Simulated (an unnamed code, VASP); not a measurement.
## Two plane-wave programs on TiGa3Se2

```
Ti Ga Se
1.0
    -2.71321    2.71321    5.03748
     2.71321   -2.71321    5.03748
     2.71321    2.71321   -5.03748
Ti Ga Se
1 3 2
Direct
  0.50000 0.50000 0.00000
  0.24011 0.24011 0.00000
  0.75989 0.75989 0.00000
  0.00000 0.00000 0.00000
  0.25000 0.75000 0.50000
  0.75000 0.25000 0.50000
```

Alike in both runs: functional PBE; k mesh 4 × 4 × 4; occupations gaussian, width 0.2 eV; collinear spin.

The unnamed code relaxed the structure, and its values are those at the end. VASP's run is a single point on that final structure, the one shown.

|  | VASP | unnamed code |
| --- | --- | --- |
| version | VASP 6.6.1 | unnamed code |
| potentials or method | VASP PAW PBE potentials, release 64 (Ti_sv, Ga_d, Se) | scalar-relativistic, plane waves, PAW |
| plane-wave cutoff (eV) | 500 | 420 |
| valence electrons in the cell | 63 | 83 |

The unnamed code gave:

```
gap on the k mesh at the Fermi level (eV)                     : none
pressure (GPa)                                                : 0.4
rms of the force components (eV/Å)                            : 0.013
net moment per atom (μB)                                      : 0.36
size of the moment on the site where the two differ most (μB) : 1.40
```

Estimate VASP's values.

gap on the k mesh at the Fermi level (eV): none; pressure (GPa): -0.8; rms of the force components (eV/Å): 0.025; net moment per atom (μB): 0.00; size of the moment on the site where the two differ most (μB): 0.00.

The net moments are unlike, so the other rows may belong to different states. Site moments also hang on the region over which each program counts them. A gap of «none» marks a metal or a gap that the smearing closes. VASP's potentials hold 63 valence electrons a cell and the unnamed code's 83, so a difference there can come from the potentials and not from the codes.

The k mesh is coarse, so the values compare programs but aren't converged.

Run times:

|  | unnamed code | VASP |
| --- | --- | --- |
| wall time | 100 s | not given |
| run on | 1 thread | 1 core |
| processor | Arm Neoverse V2 | virtual AMD Turin |
| launch command | `dft run input.yaml --threads 1 --pin off --max-ram 2560MiB --backend cpu --events-out ev --progress --plain --runs-dir out` | `mpirun -np 1 vasp_std > vasp.out` |

Each time is that of a single run on a host shared with other jobs, which can slow it. The unnamed code's time covers its whole relaxation, of 7 steps. The unnamed code was a development build. These times show the scale of the cost.
